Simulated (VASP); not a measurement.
# Na (P6_3/mmc) in VASP: notebook

Runs on Na. Level: PBE. Tasks: single point.

Program: VASP 6.6.1. These are calculated values, not measurements. Logs are shortened: lines on timing, memory, paths and dates and some standing lists are left out, and cuts for length are marked.

## 1. The cell of the first run

It takes space group P6_3/mmc (No. 194, hexagonal). The conventional cell has a = 3.955 Å, b = 3.955 Å, c = 6.462 Å, α = 90.00°, β = 90.00°, γ = 120.00°. Within 5.2 Å of Na (site symmetry -6m2) lie 12 Na at 3.96 Å.

This isn't the form of Na at room conditions, which is bcc.

## 2. Single point, PBE (strain +0.050 along x and y, +0.050 along z)

INCAR

```
PREC = Accurate
ENCUT = 520
EDIFF = 1E-6
ISMEAR = 0
SIGMA = 0.15
LREAL = False
LASPH = True
NELM = 80
ALGO = Fast
ISIF = 2
LWAVE = False
LCHARG = False
GGA = PE
NBANDS = 14
```

KPOINTS

```
regular mesh
0
Gamma
  15 15 8
```

POSCAR

```
Na
1.0
    3.9553510475      0.0000000000      0.0000000000
   -1.9776755237      3.4254344880      0.0000000000
    0.0000000000      0.0000000000      6.4617000000
Na
2
Direct
    0.3333333333      0.6666666667      0.2500000000
    0.6666666667      0.3333333333      0.7500000000
```

Potentials or basis: VASP PAW PBE potentials, release 64 (Na_pv).

Command:

```sh
> cat potpaw_PBE.64/Na_pv/POTCAR > POTCAR
> mpirun -np 1 vasp_std > vasp.out
```

OUTCAR:

```text
PREC = Accurate
   ENCUT = 520
   EDIFF = 1E-6
   ISMEAR = 0
   LREAL = False
   LASPH = True
   NELM = 80
   ISIF = 2
   GGA = PE

 ion  position               nearest neighbor table
   1  0.333  0.667  0.250-
   2  0.667  0.333  0.750-

  LATTYP: Found a hexagonal cell.
 ALAT       =     3.9553510475
 C/A-ratio  =     1.6336603053

  Lattice vectors:

 A1 = (   3.9553510475,   0.0000000000,   0.0000000000)
 A2 = (  -1.9776755237,   3.4254344880,   0.0000000000)
 A3 = (   0.0000000000,   0.0000000000,   6.4617000000)

Analysis of symmetry for initial positions (statically):
=====================================================================
 Subroutine PRICEL returns:
 Original cell was already a primitive cell.

 Routine SETGRP: Setting up the symmetry group for a
 hexagonal supercell.

 Subroutine GETGRP returns: Found 24 space group operations
 (whereof 12 operations were pure point group operations)
 out of a pool of 24 trial point group operations.

The static configuration has the point symmetry D_3d.
 The point group associated with its full space group is D_6h.

Analysis of symmetry for dynamics (positions and initial velocities):
=====================================================================
 Subroutine PRICEL returns:
 Original cell was already a primitive cell.

 Routine SETGRP: Setting up the symmetry group for a
 hexagonal supercell.

 Subroutine GETGRP returns: Found 24 space group operations
 (whereof 12 operations were pure point group operations)
 out of a pool of 24 trial point group operations.

The dynamic configuration has the point symmetry D_3d.
 The point group associated with its full space group is D_6h.

 Subroutine INISYM returns: Found 24 space group operations
 (whereof 12 operations are pure point group operations),
 and found     1 'primitive' translations

----------------------------------------------------------------------------------------

                                     Primitive cell

  volume of cell :      87.5483

  direct lattice vectors                    reciprocal lattice vectors
     3.955351048  0.000000000  0.000000000     0.252822060  0.145966884  0.000000000
    -1.977675524  3.425434488  0.000000000     0.000000000  0.291933769  0.000000000
     0.000000000  0.000000000  6.461700000     0.000000000  0.000000000  0.154758036

  length of vectors
     3.955351048  3.955351047  6.461700000     0.291933769  0.291933769  0.154758036

  position of ions in fractional coordinates (direct lattice)
     0.333333333  0.666666667  0.250000000
     0.666666667  0.333333333  0.750000000

  ion indices of the primitive-cell ions
   primitive index   ion index
                 1           1
                 2           2

----------------------------------------------------------------------------------------

 KPOINTS: regular mesh

Automatic generation of k-mesh.
 Grid dimensions read from file:
 generate k-points for:   15   15    8

 Generating k-lattice:

  Cartesian coordinates                     Fractional coordinates (reciprocal lattice)
     0.016854804  0.009731126  0.000000000     0.066666667  0.000000000  0.000000000
     0.000000000  0.019462251  0.000000000     0.000000000  0.066666667  0.000000000
     0.000000000  0.000000000  0.019344754     0.000000000  0.000000000  0.125000000

  Length of vectors
     0.019462251  0.019462251  0.019344754

  Shift w.r.t. Gamma in fractional coordinates (k-lattice)
     0.000000000  0.000000000  0.000000000

 Subroutine IBZKPT returns following result:
 ===========================================

 Found    135 irreducible k-points:

 Following reciprocal coordinates:
            Coordinates               Weight
  0.000000  0.000000  0.000000      1.000000
  0.066667 -0.000000  0.000000      6.000000
  0.133333 -0.000000  0.000000      6.000000
  0.200000 -0.000000  0.000000      6.000000
  0.266667 -0.000000  0.000000      6.000000
  0.333333 -0.000000  0.000000      6.000000
[... 16 lines left out ...]
  0.333333  0.200000  0.000000     12.000000
  0.400000  0.200000  0.000000      6.000000
 [... further k-points ...]
   k-points           NKPTS =    135   k-points in BZ     NKDIM =    135   number of bands    NBANDS=     14
   number of dos      NEDOS =    301   number of ions     NIONS =      2
   total plane-waves  NPLWV =  43200
   dimension x,y,z NGX =    30 NGY =   30 NGZ =   48
   dimension x,y,z NGXF=    60 NGYF=   60 NGZF=   96
   ions per type =               2
   NGX,Y,Z   is equivalent  to a cutoff of  12.61, 12.61, 12.35 a.u.
   NGXF,Y,Z  is equivalent  to a cutoff of  25.22, 25.22, 24.70 a.u.
 SYSTEM =  unknown system
   PREC   = accura    normal or accurate (medium, high low for compatibility)
   ISTART =      0    job   : 0-new  1-cont  2-samecut
   ICHARG =      2    charge: 1-file 2-atom 10-const
   ISPIN  =      1    spin polarized calculation?
   LNONCOLLINEAR =      F non collinear calculations
   LSORBIT =      F    spin-orbit coupling
   LASPH  =      T    aspherical Exc in radial PAW
   ENCUT  =  520.0 eV  38.22 Ry    6.18 a.u.   7.35  7.35 12.01*2*pi/ulx,y,z
   NELM   =     80;   NELMIN=  2; NELMDL= -5     # of ELM steps
   EDIFF  = 0.1E-05   stopping-criterion for ELM
   LREAL  =      F    real-space projection
   EDIFFG = 0.1E-04   stopping-criterion for IOM
   NSW    =      0    number of steps for IOM
   IBRION =     -1    ionic relax: 0-MD 1-quasi-New 2-CG
   NFREE  =      0    steps in history (QN), initial steepest desc. (CG)
   ISIF   =      2    stress and relaxation
   ISYM   =      2    0-nonsym 1-usesym 2-fastsym
   POTIM  = 0.5000    time-step for ionic-motion
   TEBEG  =    0.0;   TEEND  =   0.0 temperature during run
   PSTRESS=    0.0 pullay stress
   NELECT =      14.0000    total number of electrons
   NUPDOWN=      -1.0000    fix difference up-down
   EMIN   =  10.00;   EMAX   =-10.00  energy-range for DOS
   EFERMI =   0.00;   METHOD = LEGACY
   ISMEAR =     0;   SIGMA  =   0.15  broadening in eV -4-tet -1-fermi 0-gaus
   EFERMI_NEDOS =   21; number of points for ismear=-14 and -15
   IALGO  =     68    algorithm
   IMIX   =      4    mixing-type and parameters
     AMIX     =   0.40;   BMIX     =  1.00
     AMIX_MAG =   1.60;   BMIX_MAG =  1.00
  volume/ion in A,a.u.               =      43.77       295.40
  Fermi-wavevector in a.u.,A,eV,Ry     =   0.888591  1.679193 10.743067  0.789593
  Thomas-Fermi vector in A             =   2.010040
   LORBIT       =      0    0 simple, 1 ext, 2 COOP (PROOUT), +10 PAW based schemes
   GGA     = PE    functional components
   LHFCALC =     F    Hartree Fock is set to
   AEXX    =    0.0000 exact exchange contribution
   IVDW    =     0    specifies the selected vdW correction
   LEPSILON=     F    determine dielectric tensor
   LRPA    =     F    only Hartree local field effects (RPA)
 non-spin polarized calculation
 RMM-DIIS sequential band-by-band and
 Gauss-broadening in eV      SIGMA  =   0.15
  energy-cutoff  :      520.00
  volume of cell :       87.55
 maximum number of plane-waves:      2398
 NGX is ok and might be reduce to    30

 number of electron      14.0000017 magnetization

 Free energy of the ion-electron system (eV)
  ---------------------------------------------------
  ext. energy  EPLUGINS =         0.00000000
  ---------------------------------------------------
  free energy    TOTEN  =        -2.58284921 eV

  energy without entropy =       -2.56967257  energy(sigma->0) =       -2.57626089

 E-fermi :  -0.1013     XC(G=0):  -6.0851

 val. band max:       -0.1017721478   @ k =   0.2667  -0.0000   0.2500
 cond. band min:      -0.0946059868   @ k =   0.2000   0.2000   0.3750
 fundamental gap:      0.0071661609
 Fermi energy:        -0.1012736325

 k-point     1 :       0.0000    0.0000    0.0000
  band No.  band energies     occupation
      1     -25.1669      2.00000
      2     -25.1512      2.00000
      3     -25.1512      2.00000
      4     -25.1485      2.00000
      5     -25.1485      2.00000
      6     -25.1482      2.00000
      7      -3.0542      2.00000
      8       0.4366      0.00000
      9       0.6857      0.00000
     10       8.9804      0.00000
     11       8.9804      0.00000
     12       9.1494      0.00000
     13       9.1494      0.00000
     14       9.4662      0.00000

 k-point     2 :       0.0667   -0.0000    0.0000
  band No.  band energies     occupation
      1     -25.1667      2.00000
      2     -25.1518      2.00000
      3     -25.1514      2.00000
      4     -25.1491      2.00000
      5     -25.1486      2.00000
      6     -25.1483      2.00000
      7      -2.9956      2.00000
      8       0.4899      0.00000
      9       0.7436      0.00000
     10       7.7596      0.00000
     11       8.3636      0.00000
     12       8.7898      0.00000
     13       9.8485      0.00000
     14      10.0839      0.00000

 k-point     3 :       0.1333   -0.0000    0.0000
  band No.  band energies     occupation
      1     -25.1659      2.00000
      2     -25.1535      2.00000
      3     -25.1519      2.00000
      4     -25.1509      2.00000
      5     -25.1489      2.00000
      6     -25.1486      2.00000
      7      -2.8201      2.00000
      8       0.6495      0.00000
      9       0.9161      0.00000
     10       6.3629      0.00000
     11       7.7662      0.00000
     12       8.1156      0.00000
     13       9.5081      0.00000
     14       9.9432      0.00000
[... 324 lines left out ...]
 k-point    23 :       0.3333    0.2000    0.0000
  band No.  band energies     occupation
      1     -25.1635      2.00000
      2     -25.1612      2.00000
      3     -25.1582      2.00000
      4     -25.1576      2.00000
      5     -25.1542      2.00000
      6     -25.1532      2.00000
      7      -0.2454      1.82592
      8       1.4010      0.00000
      9       2.8894      0.00000
     10       3.0563      0.00000
     11       3.7275      0.00000
     12       4.6732      0.00000
     13       5.3824      0.00000
     14       6.3053      0.00000

 k-point    24 :       0.4000    0.2000    0.0000
  band No.  band energies     occupation
      1     -25.1640      2.00000
      2     -25.1612      2.00000
      3     -25.1581      2.00000
      4     -25.1575      2.00000
      5     -25.1544      2.00000
      6     -25.1537      2.00000
      7       0.5101      0.00000
      8       0.5561      0.00000
      9       2.8993      0.00000
     10       3.7561      0.00000
     11       3.8656      0.00000
     12       4.0876      0.00000
     13       4.8555      0.00000
     14       6.2497      0.00000

 [... further k-points ...]

------------------------ aborting loop because EDIFF is reached ----------------------------------------

  FORCE on cell =-STRESS in cart. coord.  units (eV):
  Direction    XX          YY          ZZ          XY          YZ          ZX
  --------------------------------------------------------------------------------------
  -------------------------------------------------------------------------------------
  Total       -0.5073817     -0.5073817     -0.5296906     -0.0000000      0.0000000      0.0000000
  in kB       -9.2853409     -9.2853409     -9.6936062     -0.0000000      0.0000000      0.0000000
  external PRESSURE =      -9.4214293 kB  Pullay stress =       0.0000000 kB

 VOLUME and BASIS-vectors are now :
 -----------------------------------------------------------------------------
  energy-cutoff  :      520.00
  volume of cell :       87.55
      direct lattice vectors                 reciprocal lattice vectors
     3.955351048  0.000000000  0.000000000     0.252822060  0.145966884  0.000000000
    -1.977675524  3.425434488  0.000000000     0.000000000  0.291933769  0.000000000
     0.000000000  0.000000000  6.461700000     0.000000000  0.000000000  0.154758036

 POSITION                                       TOTAL-FORCE (eV/Angst)
 -----------------------------------------------------------------------------------
     -0.00000      2.28362      1.61543        -0.000000      0.000000     -0.000000
      1.97768      1.14181      4.84628         0.000000     -0.000000      0.000000
 -----------------------------------------------------------------------------------
    total drift:                               -0.000000      0.000000     -0.000000

  FREE ENERGIE OF THE ION-ELECTRON SYSTEM (eV)
  ---------------------------------------------------
  free  energy   TOTEN  =        -2.5828492068 eV

  energy  without entropy=       -2.5696725735  energy(sigma->0) =       -2.57626089
```

Run time: 2.7 min. Hardware: 1 thread of Oxide Virtual Turin-like, shared host; peak memory 0.23 GiB.

Results:

| Item | Value |
| --- | --- |
| Free energy | -2.5828 eV |
| Pressure | -0.9 GPa |
| Band gap on the k mesh | zero (bands 7 and 8 overlap by 3.92 eV) |

Caveat: the cell differs from its parent crystal (strain +0.050 along x and y, +0.050 along z).

## 3. Single point, PBE (strain -0.050 along x and y, -0.050 along z)

INCAR

```
ALGO = Normal
EDIFF = 1E-7
ENCUT = 520
GGA = PE
ISIF = 2
ISMEAR = 0
LASPH = T
LCHARG = T
LELF = T
LREAL = F
LVHAR = T
LWAVE = F
NBANDS = 14
NELM = 80
PREC = Accurate
SIGMA = 0.15
```

KPOINTS

```
k-points
0
Gamma
  15 15 8
```

POSCAR

```
Na
1.0
    3.5786509477      0.0000000000      0.0000000000
   -1.7893254739      3.0992026320      0.0000000000
    0.0000000000      0.0000000000      5.8463000000
Na
2
Direct
    0.3333333333      0.6666666667      0.2500000000
    0.6666666667      0.3333333333      0.7500000000
```

Potentials or basis: VASP PAW PBE potentials, release 64 (Na_pv).

Command:

```sh
> cat potpaw_PBE.64/Na_pv/POTCAR > POTCAR
> mpirun -np 1 vasp_std > vasp.out
```

Wall time 1.9 min (1 thread of Oxide Virtual Turin-like, shared host); peak memory 0.19 GiB.

It converged, with:

```yaml
Free_energy: -2.5919 eV
Pressure: 1.3 GPa
Band_gap_on_the_k_mesh: zero (bands 7 and 8 overlap by 4.68 eV)
```

Levels at points of the mesh, in eV from the Fermi level:
| k point | band 4 | band 5 | band 6 | band 7 | band 8 | band 9 | band 10 | band 11 |
| --- | --- | --- | --- | --- | --- | --- | --- | --- |
| (0.00, 0.00, 0.00) | -24.82 | -24.82 | -24.82 | -3.59 | 0.55 | 1.08 | 10.74 | 10.74 |
| (0.00, 0.00, 0.50) | -24.83 | -24.83 | -24.83 | -2.46 | -2.46 | 5.97 | 5.97 | 11.34 |

Caveat: the cell differs from its parent crystal (strain -0.050 along x and y, -0.050 along z).
